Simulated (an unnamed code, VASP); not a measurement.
Two plane-wave programs on Y

File INCAR:

```
ALGO     = Normal         # electronic algorithm
EDIFF    = 1E-6           # SCF threshold, eV
ENCUT    = 520            # plane-wave cutoff, eV
GGA      = PS             # functional
ISIF     = 2              # what is computed and relaxed
ISMEAR   = 0              # smearing method
LASPH    = True           # aspherical terms in the spheres
LCHARG   = False          # write CHGCAR
LREAL    = False          # projectors in reciprocal space
LWAVE    = False          # write WAVECAR
NBANDS   = 12             # bands
NELM     = 60             # most SCF steps
PREC     = Accurate       # precision mode
SIGMA    = 0.15           # smearing width, eV
```

Contents of KPOINTS:

```
k-points
0
Gamma
  16 16 16
```

Contents of POSCAR:

```
Y
1.0
    0.0000000000      2.4228750000      2.4850000000
    2.4228750000      0.0000000000      2.4850000000
    2.4228750000      2.4228750000      0.0000000000
Y
1
Direct
    0.0000000000      0.0000000000      0.0000000000
```

Input for the unnamed code:

```yaml
crystal:
  lattice:
    - [0.0, 2.422875, 2.485]
    - [2.422875, 0.0, 2.485]
    - [2.422875, 2.422875, 0.0]
  atoms:
    - { symbol: "Y", position: [0.0, 0.0, 0.0] }
basis:
  ecutwfc: 420
kpoints:
  mp_grid: { grid: [16, 16, 16] }
hamiltonian:
  xc: pbesol
scf:
  occupations: { method: gaussian, width: 0.15 }
output:
  forces: true
  stress: true
  eigenvalues: true
```

Change from the starting cell: strain -0.025 along x and y, +0.000 along z, atoms carried along.

Alike in both runs: task single point; functional PBEsol; k mesh 16 × 16 × 16; occupations gaussian, width 0.15 eV; no spin polarisation.

|  | VASP | unnamed code |
| --- | --- | --- |
| version | VASP 6.6.1 | unnamed code |
| potentials or method | VASP PAW PBE potentials, release 64 (Y_sv) | scalar-relativistic, plane waves, PAW |
| plane-wave cutoff (eV) | 520 | 420 |
| valence electrons in the cell | 11 | 11 |

|  | VASP | unnamed code | unnamed code less VASP |
| --- | --- | --- | --- |
| gap on the k mesh at the Fermi level (eV) | none | none | - |
| pressure (GPa) | 2.4 | 2.5 | +0.17 |
| traceless stress, the component that is largest in VASP (GPa) | -0.56 | -0.55 | +0.007 |

VASP's potentials were made for PBE, not for PBEsol. A gap of «none» marks a metal or a gap that the smearing closes.

Time and hardware:

- unnamed code: 5.4 s of wall time on 1 thread of an Arm Neoverse V1, started by `dft run input.yaml --threads 1 --pin off --max-ram 2560MiB --backend cpu --events-out ev --progress --plain --runs-dir out`.

Each time is that of a single run on a shared host, so it is rough. A time includes anything else that the run computed. The unnamed code was a development build.
